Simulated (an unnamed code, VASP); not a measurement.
Ru: VASP beside the unnamed code

```
Ru
1.0
     2.67273    0.00000    0.00000
    -1.33636    2.31465    0.00000
     0.00000    0.00000    4.22794
Ru
2
Direct
  0.33333 0.66667 0.25000
  0.66667 0.33333 0.75000
```

Alike in both runs: functional LDA; k mesh 9 × 9 × 6; occupations gaussian, width 0.1 eV; no spin polarisation.

The unnamed code relaxed the structure, and its values are those at the end. VASP's run is a single point on that final structure, the one shown.

```csv
,VASP,unnamed code
version,VASP 6.6.1,unnamed code
potentials or method,"VASP PAW LDA potentials, release 64 (Ru_pv), cutoff 520 eV","scalar-relativistic, plane waves, PAW"
valence electrons in the cell,28,32
```

```tsv
	VASP	unnamed code	unnamed code less VASP
gap on the k mesh at the Fermi level (eV)	none	none	-
pressure (GPa)	1.0	0.1	-0.93
```

LDA's correlation is that of Perdew and Zunger in VASP and of Perdew and Wang (1992) in the unnamed code. A gap of «none» marks a metal or a gap that the smearing closes. VASP's potentials hold 28 valence electrons a cell and the unnamed code's 32, so a difference there can come from the potentials and not from the codes.

Run times:

|  | VASP | unnamed code |
| --- | --- | --- |
| wall time | not given | 7.4 s |
| run on | 1 core | 4 threads |
| processor | Intel Xeon 6975P-C (Granite Rapids) | Intel Xeon Platinum 8259CL (Skylake/Cascade Lake) |
| launch command | `mpirun -np 1 vasp_std > vasp.out` | `dft run input.yaml --threads 4 --pin off --max-ram 10240MiB --backend cpu --events-out ev --progress --plain --runs-dir out` |

Each run was timed once on a host shared with other jobs, which can slow it. The unnamed code's time covers its whole relaxation, of 5 steps. The unnamed code was a development build. These times show the scale of the cost.
